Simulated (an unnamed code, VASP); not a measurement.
## TaC: VASP beside the unnamed code

```xyz
2
Lattice="0.0000 2.2072 2.2072 2.2072 0.0000 2.2072 2.2072 2.2072 0.0000" Properties=species:S:1:pos:R:3 pbc="T T T"
Ta    0.0000    0.0000    0.0000
C     2.2072    2.2072    2.2072
```

Alike in both runs: functional LDA; k mesh 16 × 16 × 16; occupations fermi-dirac, width 0.15 eV; no spin polarisation.

The unnamed code relaxed the structure, and its values are those at the end. VASP's run is a single point on that final structure, the one shown.

```csv
,VASP,unnamed code
version,VASP 6.6.1,unnamed code
potentials or method,"VASP PAW LDA potentials, release 64 (Ta_pv, C)","scalar-relativistic, plane waves, PAW"
plane-wave cutoff (eV),600,420
valence electrons in the cell,15,17
```

```tsv
	VASP	unnamed code	unnamed code less VASP
gap on the k mesh at the Fermi level (eV)	none	none	-
pressure (GPa)	1.7	0.0	-1.75
```

LDA's correlation is that of Perdew and Zunger in VASP and of Perdew and Wang (1992) in the unnamed code. A gap of «none» marks a metal or a gap that the smearing closes. VASP's potentials hold 15 valence electrons a cell and the unnamed code's 17, so a difference there can come from the potentials and not from the codes.

Neither program's run includes spin-orbit coupling.

Time and hardware:

- unnamed code: 8.6 s of wall time on 1 thread of an Intel Xeon Platinum 8488C (Sapphire Rapids), started by `dft run input.yaml --threads 1 --pin off --max-ram 3072MiB --backend cpu --events-out ev --progress --plain --runs-dir out`.

Each time is that of a single run on a host shared with other jobs, which can slow it. The unnamed code's time covers its whole relaxation, of 4 steps. The unnamed code was a development build.
